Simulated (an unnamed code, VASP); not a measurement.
**AuI3 in VASP and in the unnamed code**

The input INCAR:

```
ALGO = Normal ; EDIFF = 1E-6
ENCUT = 520 ; GGA = PE
ISIF = 2 ; ISMEAR = 0
LASPH = T ; LCHARG = T
LELF = T ; LREAL = F
LVHAR = T ; LWAVE = F
NBANDS = 24 ; NELM = 60
PREC = Accurate ; SIGMA = 0.05
```

KPOINTS

```
k-points
0
Gamma
  6 6 6
```

Contents of POSCAR:

```
AuI3
1.0
    5.5866230370      0.0000000000      0.0000000000
    0.0000000000      5.5866230370      0.0000000000
    0.0000000000      0.0000000000      5.5866230370
Au I
1 3
Direct
    0.0000000000      0.0000000000      0.0000000000
    0.5000000000      0.0000000000      0.0000000000
    0.0000000000      0.0000000000      0.5000000000
    0.0000000000      0.5000000000      0.0000000000
```

Input for the unnamed code:

```yaml
crystal:
  lattice:
    - [5.586623037, 0.0, 0.0]
    - [0.0, 5.586623037, 0.0]
    - [0.0, 0.0, 5.586623037]
  atoms:
    - { symbol: Au, position: [0.0, 0.0, 0.0] }
    - { symbol: I, position: [0.5, 0.0, 0.0] }
    - { symbol: I, position: [0.0, 0.0, 0.5] }
    - { symbol: I, position: [0.0, 0.5, 0.0] }
basis:
  ecutwfc: 420
  ecutrho_ratio: 4
kpoints:
  mp_grid: { grid: [6, 6, 6] }
hamiltonian:
  xc: pbe
scf:
  occupations: { method: gaussian, width: 0.05 }
output:
  forces: true
  stress: true
  eigenvalues: true
```

Alike in both runs: task single point; functional PBE; k mesh 6 × 6 × 6; occupations gaussian, width 0.05 eV; no spin polarisation.

|  | VASP | unnamed code |
| --- | --- | --- |
| version | VASP 6.6.1 | unnamed code |
| potentials or method | VASP PAW PBE potentials, release 64 (Au, I) | scalar-relativistic, plane waves, PAW |
| plane-wave cutoff (eV) | 520 | 420 |
| valence electrons in the cell | 32 | 70 |

|  | VASP | unnamed code | unnamed code less VASP |
| --- | --- | --- | --- |
| gap on the k mesh at the Fermi level (eV) | none | none | - |
| pressure (GPa) | 1.7 | 1.7 | +0.08 |

A gap of «none» marks a metal or a gap that the smearing closes. VASP's potentials hold 32 valence electrons a cell and the unnamed code's 70, so a difference there can come from the potentials and not from the codes.

Spin-orbit coupling is off throughout.

Cost of the runs:

- unnamed code: 3 s of wall time on 2 threads of an Arm Neoverse V2, started by `dft run input.yaml --threads 2 --pin off --max-ram 2662MiB --backend cpu --events-out ev --progress --plain --runs-dir out`.

Each run was timed once on a shared host, so it is rough. A run may also have computed things that aren't shown. The unnamed code was a development build. These times show the scale of the cost.
